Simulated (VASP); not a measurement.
TiN: single point with LDA

Crystal: TiN.

```
CELL_PARAMETERS angstrom
0.00000 2.08644 2.08644
2.08644 0.00000 2.08644
2.08644 2.08644 0.00000
ATOMIC_POSITIONS crystal
Ti 0.00000 0.00000 0.00000
N 0.50000 0.50000 0.50000
```

```yaml
Program: VASP 6.6.1
Task: single point
Functional: LDA
Potentials_or_basis: VASP PAW LDA potentials, release 64 (Ti_sv, N_h)
Cutoff: 1330 eV
k_mesh: 8 × 8 × 8
Occupations: gaussian, width 0.1 eV
Spin: no spin polarisation
Dipole_correction: no
Further_INCAR_settings: ALGO = Normal; EDIFF = 1e-06; NBANDS = 16
```

```yaml
Pressure: 0.9 GPa
Band_gap_on_the_k_mesh: zero (an odd number of electrons rules out a gap without spin polarisation)
```

Levels at points of the mesh, in eV from the Fermi level:
| k point | band 7 | band 8 | band 9 | band 10 | band 11 | band 12 |
| --- | --- | --- | --- | --- | --- | --- |
| (0.00, 0.00, 0.00) | -2.08 | -2.08 | -0.70 | -0.70 | -0.70 | 0.59 |
| (0.50, 0.00, 0.00) | -5.75 | -5.75 | 1.81 | 1.81 | 2.55 | 6.13 |
| (0.50, 0.50, 0.00) | -3.33 | -3.27 | -3.27 | 1.75 | 2.58 | 2.58 |

Run time: 32 s on 1 thread of AMD EPYC 7R13 Processor (Zen 3), with other jobs on the host, peak memory 0.17 GiB.

Caveat: an odd number of electrons without spin polarisation forces a metal; a magnetic or distorted state may lie lower.
